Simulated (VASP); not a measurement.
Here is a VASP 6.6.1 calculation.

The input INCAR:

```
PREC = Accurate
ENCUT = 520
EDIFF = 1E-6
ISMEAR = -1
SIGMA = 0.2482
LREAL = F
LASPH = T
NELM = 120
ALGO = Normal
ISIF = 2
LWAVE = F
LCHARG = F
GGA = PE
ISYM = 0
NBANDS = 78
GGA_COMPAT = F
```

The input KPOINTS:

```
Automatic mesh
0
Gamma
  1 1 1
  0.25 0.25 0.25
```

Contents of POSCAR:

```
Ti5Si5N9
1.0
    5.9143680000     -0.2051940000     -0.0468620000
   -0.2051940000      6.3478560000     -0.1856430000
   -0.0468620000     -0.1856430000      5.7914060000
Ti N Si
5 9 5
Direct
    0.5714372208     -0.0536858255      0.8839149411
    0.9529873708      0.3226786416      0.0293049607
    0.6850105837      0.7790605986      0.3917057641
    0.4895208625      0.4387248708      0.9300246137
    0.8016748750      0.4353268997      0.5393017653
    0.2031536309      1.0704689333      0.3475850682
    0.1017705567      0.4478440033      0.3395847703
    0.5330060122      0.2752385292      0.6358543735
    0.8007102742     -0.0172753139      0.6954038180
    0.6220745027      0.2591328406      0.1302553911
    0.4505606614      0.6223937577      0.6303421342
    0.2288907187      0.1390033948      0.9116828080
    0.3691214291      0.7413098526      1.0492218562
    0.8555923851      0.7671627224      1.1463026698
    0.1721072242      0.9415211119      0.0702696534
    0.1250890313      0.1427245472      0.6338044225
    0.2249823815      0.6762381099      0.4777131833
    0.8872985743      0.7222754631      0.8218962666
    0.4591619144      0.1174970297      0.3603526927
```

Potentials or basis: VASP PAW PBE potentials, release 64 (Ti_sv, N, Si).

Run with:

```bash
$ cat potpaw_PBE.64/Ti_sv/POTCAR potpaw_PBE.64/N/POTCAR potpaw_PBE.64/Si/POTCAR > POTCAR
$ mpirun -np 1 vasp_std > vasp.out
```

(1) Predict the pressure.

(2) What does it give for the band gap on the k mesh?

(3) Predict the largest force.

## Answers

(1) 8.3 GPa.

(2) zero (an odd number of electrons rules out a gap without spin polarisation).

(3) 11.351 eV/Å.

Caveat: the k points lie up to 1.09 Å⁻¹ apart, too coarse for converged energies and pressures of a metal; the atoms stand as in a frame of molecular dynamics; an odd number of electrons without spin polarisation forces a metal; a magnetic or distorted state may lie lower.

Timing: the PBE single point behind this (19 atoms in its input) took 69 s on one MPI rank of Intel Xeon 8481C. The host was shared, so the time is rough.
